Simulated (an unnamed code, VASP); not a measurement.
## Two plane-wave programs on Na

The input INCAR:

```
  PREC = Accurate
  ENCUT = 600
  EDIFF = 1E-6
  ISMEAR = -1
  SIGMA = 0.1
  LREAL = F
  LASPH = T
  NELM = 100
  ALGO = Normal
  ISIF = 3
  LWAVE = F
  LCHARG = F
  IBRION = 2
  NSW = 80
  EDIFFG = -0.01
```

The input KPOINTS:

```
Automatic mesh
0
Gamma
  6 6 9
```

POSCAR

```
Na
1.0
    5.9730126002      0.0000000000      0.0000000000
   -2.9865063001      5.1727806489      0.0000000000
    0.0000000000      0.0000000000      3.6614567239
Na
3
Direct
    0.0000000000      0.0000000000      0.0000000000
    0.3333333333      0.6666666667      0.5000000000
    0.6666666667      0.3333333333      0.5000000000
```

Input for the unnamed code:

```yaml
crystal:
  lattice:
    - [5.9730126002, 0.0, 0.0]
    - [-2.9865063001, 5.1727806489, 0.0]
    - [0.0, 0.0, 3.6614567239]
  atoms:
    - { symbol: Na, position: [0.0, 0.0, 0.0] }
    - { symbol: Na, position: [0.3333333333, 0.6666666667, 0.5] }
    - { symbol: Na, position: [0.6666666667, 0.3333333333, 0.5] }
hamiltonian:
  xc: lda
  pseudopotentials:
    kind: paw
    paw:
      Na: "pseudopotentials/Na.paw"
basis:
  ecutwfc: 420
  fft_grid_basis: typed
kpoints:
  mp_grid: { grid: [6, 6, 9], shift: [0, 0, 0] }
magnetization:
  spin_polarized: false
scf:
  occupations: { method: fermi_dirac, width: 0.1 }
relax:
  max_steps: 60
  f_tol: 0.01
  cell: {}
output:
  write_density: true
  write_potential: true
  elf: true
  volumetric_format: npy
```

Alike in both runs: task relaxation of cell and atoms; functional LDA; k mesh 6 × 6 × 9; occupations fermi-dirac, width 0.1 eV; no spin polarisation.

```csv
,VASP,unnamed code
version,VASP 6.6.1,unnamed code
potentials or method,"VASP PAW LDA potentials, release 64 (Na_pv), cutoff 600 eV","plane waves (420 eV) with PAW, scalar-relativistic"
valence electrons in the cell,21,27
```

The unnamed code gave:

| Property | Result |
| --- | --- |
| relaxed volume (Å³/atom) | 33.57 |
| relaxed cell length with the largest relative difference (Å) | 5.816 |

**Question.** Estimate VASP's values.

**Answer.** Relaxed volume (Å³/atom): 33.53; relaxed cell length with the largest relative difference (Å): 5.812.

LDA's correlation is that of Perdew and Zunger in VASP and of Perdew and Wang (1992) in the unnamed code. VASP's potentials hold 21 valence electrons a cell and the unnamed code's 27, so a difference there can come from the potentials and not from the codes.
